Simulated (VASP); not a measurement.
# Mg3Te2O (I4/mmm) in VASP: relaxation of cell and atoms with PBE

Aim: the relaxation of cell and atoms of Mg3Te2O with PBE.

Program: VASP 6.6.1. These are calculated values, not measurements. Logs are shortened: lines on timing, memory, paths and dates and some standing lists are left out, and cuts for length are marked.

**1. The cell of the first run**

It takes space group I4/mmm (No. 139, tetragonal). Conventional cell: a = 5.956 Å, b = 5.956 Å, c = 8.286 Å, α = 90.00°, β = 90.00°, γ = 90.00°. Mg (site symmetry -4m2) has 2 Te at 2.07 Å within 2.7 Å. Within 3.9 Å of Mg (site symmetry 4/mmm) lie 4 Te at 2.98 Å and 8 Mg at 3.63 Å. Within 2.7 Å of Te (site symmetry mmm) lie 2 Mg at 2.07 Å. O (site symmetry 4/mmm) has 4 Te at 2.98 Å and 8 Mg at 3.63 Å within 3.9 Å.

The cell was generated, and may not be a known phase.

**2. Relaxation of cell and atoms, PBE**

File INCAR:

```
PREC = Accurate
ENCUT = 600
EDIFF = 1E-7
ISMEAR = 0
SIGMA = 0.15
LREAL = False
LASPH = True
NELM = 120
ALGO = Normal
ISIF = 3
LWAVE = False
LCHARG = False
GGA = PE
IBRION = 2
NSW = 36
EDIFFG = -0.08
GGA_COMPAT = False
NELMIN = 4
```

File KPOINTS:

```
regular mesh
0
Gamma
  3 3 3
```

File POSCAR:

```
Mg3Te2O
1.0
   -2.9779196200      2.9779196200      4.1430549500
    2.9779196200     -2.9779196200      4.1430549500
    2.9779196200      2.9779196200     -4.1430549500
Mg Te O
3 2 1
Direct
    0.7500000000      0.2500000000      0.5000000000
    0.2500000000      0.7500000000      0.5000000000
    0.5000000000      0.5000000000      0.0000000000
    0.5000000000      0.0000000000      0.5000000000
    0.0000000000      0.5000000000      0.5000000000
    0.0000000000      0.0000000000      0.0000000000
```

Potentials or basis: VASP PAW PBE potentials, release 64 (Mg, Te, O).

Launch:

```bash
cat potpaw_PBE.64/Mg/POTCAR potpaw_PBE.64/Te/POTCAR potpaw_PBE.64/O/POTCAR > POTCAR
mpirun -np 1 vasp_std > vasp.out
```

OUTCAR:

```text
PREC = Accurate
   ENCUT = 600
   EDIFF = 1E-7
   ISMEAR = 0
   LREAL = False
   LASPH = True
   NELM = 120
   ISIF = 3
   GGA = PE
   IBRION = 2
   NSW = 36
   EDIFFG = -0.08
   NELMIN = 4

 ion  position               nearest neighbor table
   1  0.750  0.250  0.500-   4 2.07   5 2.07   3 3.63   3 3.63   3 3.63   3 3.63
   2  0.250  0.750  0.500-   4 2.07   5 2.07   3 3.63   3 3.63   3 3.63   3 3.63
   3  0.500  0.500  0.000-   4 2.98   5 2.98   4 2.98   5 2.98   1 3.63   2 3.63   1 3.63   2 3.63
                             2 3.63   2 3.63   1 3.63   1 3.63
   4  0.500  0.000  0.500-   1 2.07   2 2.07   3 2.98   3 2.98
   5  0.000  0.500  0.500-   1 2.07   2 2.07   3 2.98   3 2.98
   6  0.000  0.000  0.000-

  LATTYP: Found a body centered tetragonal cell.
 ALAT       =     5.9558392400
 C/A-ratio  =     1.3912581529

  Lattice vectors:

 A1 = (  -2.9779196200,   2.9779196200,   4.1430549500)
 A2 = (   2.9779196200,  -2.9779196200,   4.1430549500)
 A3 = (   2.9779196200,   2.9779196200,  -4.1430549500)

Analysis of symmetry for initial positions (statically):
=====================================================================
 Subroutine PRICEL returns:
 Original cell was already a primitive cell.

 Routine SETGRP: Setting up the symmetry group for a
 body centered tetragonal supercell.

 Subroutine GETGRP returns: Found 16 space group operations
 (whereof 16 operations were pure point group operations)
 out of a pool of 16 trial point group operations.

The static configuration has the point symmetry D_4h.

Analysis of symmetry for dynamics (positions and initial velocities):
=====================================================================
 Subroutine PRICEL returns:
 Original cell was already a primitive cell.

 Routine SETGRP: Setting up the symmetry group for a
 body centered tetragonal supercell.

 Subroutine GETGRP returns: Found 16 space group operations
 (whereof 16 operations were pure point group operations)
 out of a pool of 16 trial point group operations.

The dynamic configuration has the point symmetry D_4h.

 Subroutine INISYM returns: Found 16 space group operations
 (whereof 16 operations are pure point group operations),
 and found     1 'primitive' translations

----------------------------------------------------------------------------------------

                                     Primitive cell

  volume of cell :     146.9625

  direct lattice vectors                    reciprocal lattice vectors
    -2.977919620  2.977919620  4.143054950     0.000000000  0.167902450  0.120683893
     2.977919620 -2.977919620  4.143054950     0.167902450  0.000000000  0.120683893
     2.977919620  2.977919620 -4.143054950     0.167902450  0.167902450  0.000000000

  length of vectors
     5.907699624  5.907699624  5.907699624     0.206774841  0.206774841  0.237449922

  position of ions in fractional coordinates (direct lattice)
     0.750000000  0.250000000  0.500000000
     0.250000000  0.750000000  0.500000000
     0.500000000  0.500000000  0.000000000
     0.500000000  0.000000000  0.500000000
     0.000000000  0.500000000  0.500000000
     0.000000000  0.000000000  0.000000000

  ion indices of the primitive-cell ions
   primitive index   ion index
                 1           1
                 2           2
                 3           3
                 4           4
                 5           5
                 6           6

----------------------------------------------------------------------------------------

 KPOINTS: regular mesh

Automatic generation of k-mesh.
 Grid dimensions read from file:
 generate k-points for:    3    3    3

 Generating k-lattice:

  Cartesian coordinates                     Fractional coordinates (reciprocal lattice)
     0.000000000  0.055967483  0.040227964     0.333333333  0.000000000 -0.000000000
     0.055967483  0.000000000  0.040227964     0.000000000  0.333333333 -0.000000000
     0.055967483  0.055967483  0.000000000     0.000000000  0.000000000  0.333333333

  Length of vectors
     0.068924947  0.068924947  0.079149974

  Shift w.r.t. Gamma in fractional coordinates (k-lattice)
     0.000000000  0.000000000  0.000000000

 Subroutine IBZKPT returns following result:
 ===========================================

 Found      6 irreducible k-points:

 Following reciprocal coordinates:
            Coordinates               Weight
  0.000000  0.000000  0.000000      1.000000
  0.333333  0.000000  0.000000      8.000000
  0.333333  0.333333  0.000000      8.000000
 -0.333333  0.333333  0.000000      4.000000
 -0.333333  0.333333  0.333333      4.000000
 -0.333333 -0.333333  0.333333      2.000000
   k-points           NKPTS =      6   k-points in BZ     NKDIM =      6   number of bands    NBANDS=     16
   number of dos      NEDOS =    301   number of ions     NIONS =      6
   total plane-waves  NPLWV = 110592
   dimension x,y,z NGX =    48 NGY =   48 NGZ =   48
   dimension x,y,z NGXF=    96 NGYF=   96 NGZF=   96
   ions per type =               3   2   1
   NGX,Y,Z   is equivalent  to a cutoff of  13.51, 13.51, 13.51 a.u.
   NGXF,Y,Z  is equivalent  to a cutoff of  27.01, 27.01, 27.01 a.u.
 SYSTEM =  unknown system
   PREC   = accura    normal or accurate (medium, high low for compatibility)
   ISTART =      0    job   : 0-new  1-cont  2-samecut
   ICHARG =      2    charge: 1-file 2-atom 10-const
   ISPIN  =      1    spin polarized calculation?
   LNONCOLLINEAR =      F non collinear calculations
   LSORBIT =      F    spin-orbit coupling
   LASPH  =      T    aspherical Exc in radial PAW
   ENCUT  =  600.0 eV  44.10 Ry    6.64 a.u.  11.80 11.80 11.80*2*pi/ulx,y,z
   NELM   =    120;   NELMIN=  4; NELMDL= -5     # of ELM steps
   EDIFF  = 0.1E-06   stopping-criterion for ELM
   LREAL  =      F    real-space projection
   EDIFFG = -.8E-01   stopping-criterion for IOM
   NSW    =     36    number of steps for IOM
   IBRION =      2    ionic relax: 0-MD 1-quasi-New 2-CG
   NFREE  =      1    steps in history (QN), initial steepest desc. (CG)
   ISIF   =      3    stress and relaxation
   ISYM   =      2    0-nonsym 1-usesym 2-fastsym
   POTIM  = 0.5000    time-step for ionic-motion
   TEBEG  =    0.0;   TEEND  =   0.0 temperature during run
   PSTRESS=    0.0 pullay stress
   NELECT =      24.0000    total number of electrons
   NUPDOWN=      -1.0000    fix difference up-down
   EMIN   =  10.00;   EMAX   =-10.00  energy-range for DOS
   EFERMI =   0.00;   METHOD = LEGACY
   ISMEAR =     0;   SIGMA  =   0.15  broadening in eV -4-tet -1-fermi 0-gaus
   EFERMI_NEDOS =   21; number of points for ismear=-14 and -15
   IALGO  =     38    algorithm
   IMIX   =      4    mixing-type and parameters
     AMIX     =   0.40;   BMIX     =  1.00
     AMIX_MAG =   1.60;   BMIX_MAG =  1.00
  volume/ion in A,a.u.               =      24.49       165.29
  Fermi-wavevector in a.u.,A,eV,Ry     =   0.894835  1.690993 10.894592  0.800730
  Thomas-Fermi vector in A             =   2.017091
   LORBIT       =      0    0 simple, 1 ext, 2 COOP (PROOUT), +10 PAW based schemes
   GGA     = PE    functional components
   LHFCALC =     F    Hartree Fock is set to
   AEXX    =    0.0000 exact exchange contribution
   IVDW    =     0    specifies the selected vdW correction
   LEPSILON=     F    determine dielectric tensor
   LRPA    =     F    only Hartree local field effects (RPA)
 conjugate gradient relaxation of ions
 non-spin polarized calculation
 Gauss-broadening in eV      SIGMA  =   0.15
  energy-cutoff  :      600.00
  volume of cell :      146.96
 maximum number of plane-waves:      4923
   NGX = 23   NGY = 23   NGZ = 23

--------------------------------------- Ionic step        1  -------------------------------------------

 number of electron      24.0000003 magnetization

 Free energy of the ion-electron system (eV)
  ---------------------------------------------------
  ext. energy  EPLUGINS =         0.00000000
  ---------------------------------------------------
  free energy    TOTEN  =        -5.72651307 eV

  energy without entropy =       -5.61991309  energy(sigma->0) =       -5.67321308

------------------------ aborting loop because EDIFF is reached ----------------------------------------

  FORCE on cell =-STRESS in cart. coord.  units (eV):
  Direction    XX          YY          ZZ          XY          YZ          ZX
  --------------------------------------------------------------------------------------
  -------------------------------------------------------------------------------------
  Total       -1.2436471     -1.2436471     81.8361860      0.0000000      0.0000000      0.0000000
  in kB      -13.5581709    -13.5581709    892.1735348      0.0000000      0.0000000      0.0000000
  external PRESSURE =     288.3523976 kB  Pullay stress =       0.0000000 kB
[... 101 lines left out ...]
  FREE ENERGIE OF THE ION-ELECTRON SYSTEM (eV)
  ---------------------------------------------------
  free  energy   TOTEN  =       -14.3794124071 eV

  energy  without entropy=      -14.2973885968  energy(sigma->0) =      -14.33840050

[... ionic steps 4 to 7 ...]

--------------------------------------- Ionic step        8  -------------------------------------------

 number of electron      24.0000002 magnetization

------------------------ aborting loop because EDIFF is reached ----------------------------------------

  FORCE on cell =-STRESS in cart. coord.  units (eV):
  Direction    XX          YY          ZZ          XY          YZ          ZX
  --------------------------------------------------------------------------------------
  -------------------------------------------------------------------------------------
  Total        0.3965231      0.3965231      1.4288150      0.0000000      0.0000000      0.0000000
  in kB        4.0365071      4.0365071     14.5449841      0.0000000      0.0000000      0.0000000
  external PRESSURE =       7.5393327 kB  Pullay stress =       0.0000000 kB
[... 65 lines left out ...]
  energy  without entropy=      -15.2238746444  energy(sigma->0) =      -15.23868438

--------------------------------------- Ionic step       10  -------------------------------------------

 number of electron      24.0000004 magnetization

 Free energy of the ion-electron system (eV)
  ---------------------------------------------------
  ext. energy  EPLUGINS =         0.00000000
  ---------------------------------------------------
  free energy    TOTEN  =       -15.26219331 eV

  energy without entropy =      -15.23229864  energy(sigma->0) =      -15.24724598

 E-fermi :   3.7557     XC(G=0):  -8.4339

 val. band max:        3.4923100878   @ k =   0.3333   0.0000   0.0000
 cond. band min:       3.8028907063   @ k =   0.3333   0.3333   0.0000
 fundamental gap:      0.3105806185
 Fermi energy:         3.7556557048

 k-point     1 :       0.0000    0.0000    0.0000
  band No.  band energies     occupation
      1     -13.1406      2.00000
      2      -8.3446      2.00000
      3      -7.3282      2.00000
      4      -1.6010      2.00000
      5      -1.6010      2.00000
      6      -0.9663      2.00000
[... 8 lines left out ...]
     15       5.5926      0.00000
     16       5.5926      0.00000
[... 126 lines left out ...]
  FREE ENERGIE OF THE ION-ELECTRON SYSTEM (eV)
  ---------------------------------------------------
  free  energy   TOTEN  =       -15.2621933086 eV

  energy  without entropy=      -15.2322986449  energy(sigma->0) =      -15.24724598

 reached required accuracy - stopping structural energy minimisation
```

Run time: 8.3 min. Hardware: 1 thread of Intel Xeon 8481C, shared host; peak memory 0.36 GiB.

What came out:

| Item | Value |
| --- | --- |
| Free energy | -15.2622 eV |
| Relaxed volume | 26.62 Å³/atom |
| Relaxed cell | a = 6.798 Å, b = 6.798 Å, c = 6.798 Å, α = 134.03°, β = 134.03°, γ = 67.04° |
| Space group after relaxing (to 0.1 Å) | I4/mmm (No. 139) |
| Energy gained by relaxing | 1589.3 meV/atom |
| Ionic steps | 10 |
| Pressure after relaxing | 0.1 GPa |
| Band gap on the k mesh | zero (bands 12 and 13 overlap by 0.98 eV) |

Step by step:
| step | energy change (eV) | largest force (eV/Å) | pressure (GPa) | volume (Å³) |
| --- | --- | --- | --- | --- |
| 1 | 0.0000 | 0.0000 | 28.84 | 146.96 |
| 2 | -6.8881 | 0.0000 | -7.54 | 238.82 |
| 3 | -8.6529 | 0.0000 | -3.24 | 192.29 |
| 4 | -8.6556 | 0.0000 | -3.79 | 195.36 |
| 5 | -8.6580 | 0.0000 | -3.56 | 194.03 |
| 6 | -9.1944 | 0.0000 | -2.79 | 177.52 |
| 7 | -9.5232 | 0.0000 | 0.05 | 160.01 |
| 8 | -9.5261 | 0.0000 | 0.75 | 157.39 |
| 9 | -9.5270 | 0.0000 | 0.51 | 158.24 |
| 10 | -9.5357 | 0.0000 | 0.06 | 159.74 |

Final structure:
```xyz
6
Lattice="-2.6545 2.6545 5.6676 2.6545 -2.6545 5.6676 2.6545 2.6545 -5.6676" Properties=species:S:1:pos:R:3 pbc="T T T"
Mg    0.0000    2.6545    2.8338
Mg    2.6545    0.0000    2.8338
Mg    2.6545    2.6545    0.0000
Te    0.0000    2.6545    0.0000
Te    0.0000    2.6545    5.6676
O     0.0000    5.3089    0.0000
```

Caveat: the k points lie up to 0.44 Å⁻¹ apart in the final cell, too coarse for converged energies and pressures of a metal; a cell axis changed by over 15 % at a fixed basis, so the end point is rough; spin-orbit coupling is left out, which moves the levels of the heavy elements.

The gap in the log of VASP goes by the Fermi energy; the results here count the filled bands.